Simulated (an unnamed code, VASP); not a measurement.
**One calculation of Si, two programs**

INCAR

```
PREC = Accurate ; ENCUT = 520
EDIFF = 1E-6 ; ISMEAR = 0
SIGMA = 0.15 ; LREAL = False
LASPH = True ; NELM = 60
ALGO = Normal ; ISIF = 2
LWAVE = False ; LCHARG = True
GGA = PS ; LELF = True
LVHAR = True ; NBANDS = 26
```

KPOINTS

```
Automatic mesh
0
Gamma
  10 10 10
```

File POSCAR:

```
Si
1.0
   -3.2297880384      3.2297880384      3.3893395675
    3.2297880384     -3.2297880384      3.3893395675
    3.2297880384      3.2297880384     -3.3893395675
Si
8
Direct
    0.2047947401      0.2047947401      0.2047947401
    0.5000000000      0.0000000000      0.2952052599
    0.2952052599      0.5000000000      0.0000000000
    0.0000000000      0.2952052599      0.5000000000
    0.7952052599      0.7952052599      0.7952052599
    0.5000000000      0.0000000000      0.7047947401
    0.7047947401      0.5000000000      0.0000000000
    0.0000000000      0.7047947401      0.5000000000
```

Input for the unnamed code:

```yaml
crystal:
  lattice:
    - [-3.2297880384, 3.2297880384, 3.3893395675]
    - [3.2297880384, -3.2297880384, 3.3893395675]
    - [3.2297880384, 3.2297880384, -3.3893395675]
  atoms:
    - { symbol: Si, position: [0.2047947401, 0.2047947401, 0.2047947401] }
    - { symbol: Si, position: [0.5, 0.0, 0.2952052599] }
    - { symbol: Si, position: [0.2952052599, 0.5, 0.0] }
    - { symbol: Si, position: [0.0, 0.2952052599, 0.5] }
    - { symbol: Si, position: [0.7952052599, 0.7952052599, 0.7952052599] }
    - { symbol: Si, position: [0.5, 0.0, 0.7047947401] }
    - { symbol: Si, position: [0.7047947401, 0.5, 0.0] }
    - { symbol: Si, position: [0.0, 0.7047947401, 0.5] }
basis:
  ecutwfc: 420
kpoints:
  mp_grid: { grid: [10, 10, 10] }
hamiltonian:
  xc: pbesol
  pseudopotentials: { kind: paw, paw: { folder: soft_1 } }
scf:
  occupations: { method: gaussian, width: 0.15 }
output:
  forces: true
  stress: true
  eigenvalues: true
```

Alike in both runs: task single point; functional PBEsol; k mesh 10 × 10 × 10; occupations gaussian, width 0.15 eV; no spin polarisation.

|  | VASP | unnamed code |
| --- | --- | --- |
| version | VASP 6.6.1 | unnamed code |
| potentials or method | VASP PAW PBE potentials, release 64 (Si) | scalar-relativistic, plane waves, PAW |
| plane-wave cutoff (eV) | 520 | 420 |
| valence electrons in the cell | 32 | 32 |

The unnamed code gave:

| Item | Value |
| --- | --- |
| gap on the k mesh at the Fermi level (eV) | none |
| pressure (GPa) | 1.8 |
| traceless stress, the component that is largest in VASP (GPa) | -4.97 |
| rms of the force components (eV/Å) | 0.202 |

**Question.** Estimate VASP's values.

**Answer.** gap on the k mesh at the Fermi level (eV): none; pressure (GPa): 2.0; traceless stress, the component that is largest in VASP (GPa): -4.98; rms of the force components (eV/Å): 0.205.

VASP's potentials were made for PBE, not for PBEsol, and the unnamed code warns of the same on its side. Atom by atom the forces differ by 0.006 eV/Å (rms over components). A gap of «none» marks a metal or a gap that the smearing closes.

How long it took:

|  | unnamed code | VASP |
| --- | --- | --- |
| wall time | 3 s | not given |
| run on | 4 threads | 1 core |
| processor | AMD EPYC 9R45 (Zen 5) | Intel Xeon Platinum 8175M (Skylake/Cascade Lake) |
| launch command | `dft run input.yaml --threads 4 --pin off --max-ram 8192MiB --backend cpu --events-out ev --progress --plain --runs-dir out` | `mpirun -np 1 vasp_std > vasp.out` |

Each time is that of a single run on a shared host, so it is rough. A time includes anything else that the run computed. The unnamed code was a development build.
